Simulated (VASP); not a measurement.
LaAl2Bi2:

```
Al La Bi
1.0
     0.00000    4.77377    0.00000
     4.77377    0.00000    0.00000
     2.38688    2.38688   -6.12571
Al La Bi
2 1 2
Cartesian
  2.3869 4.7738 -3.0629
  4.7738 2.3869 -3.0629
  0.0000 0.0000 0.0000
  2.3869 2.3869 -1.4947
  4.7738 4.7738 -4.6310
```

| Quantity | Value |
| --- | --- |
| Program | VASP 6.6.1 |
| Task | relaxation of the atoms |
| Functional | PBE |
| Potentials or basis | VASP PAW PBE potentials, release 64 (Al, La, Bi_d) |
| Cutoff | 520 eV |
| k mesh | 7 × 7 × 7 |
| Occupations | methfessel-paxton, width 0.1594 eV |
| Spin | no spin polarisation |

At the start: pressure 3.3 GPa; volume 27.92 Å³/atom.

Q: How do energy, volume and symmetry change on relaxing?

A: Over 3 steps the energy falls by 3.6 meV/atom at a fixed cell; space group I4/mmm (No. 139, to 0.1 Å) before and after.

The path:
```csv
step,energy change (eV),largest force (eV/Å),pressure (GPa)
1,0.0000,0.4294,3.33
2,-0.0134,0.2198,3.31
3,-0.0182,0.0016,3.33
```

Final structure:
```cif
data_structure
_symmetry_space_group_name_H-M 'P 1'
_symmetry_Int_Tables_number 1
_cell_length_a 4.7738
_cell_length_b 4.7738
_cell_length_c 6.9942
_cell_angle_alpha 70.046
_cell_angle_beta 70.046
_cell_angle_gamma 90.000
_cell_volume 139.60
loop_
_atom_site_label
_atom_site_type_symbol
_atom_site_fract_x
_atom_site_fract_y
_atom_site_fract_z
_atom_site_occupancy
Al1 Al 0.75000 0.25000 0.50000 1
Al2 Al 0.25000 0.75000 0.50000 1
La1 La 0.00000 0.00000 0.00000 1
Bi1 Bi 0.37454 0.37454 0.25093 1
Bi2 Bi 0.62546 0.62546 0.74907 1
```

Timing: the PBE relaxation behind this (5 atoms in its input) needed 6.1 min of wall time on 2 MPI ranks of Intel Xeon Platinum 8259CL (Skylake/Cascade Lake). Command: `mpirun -np 2 vasp_std > vasp.out`. The host was shared, so the time is rough.
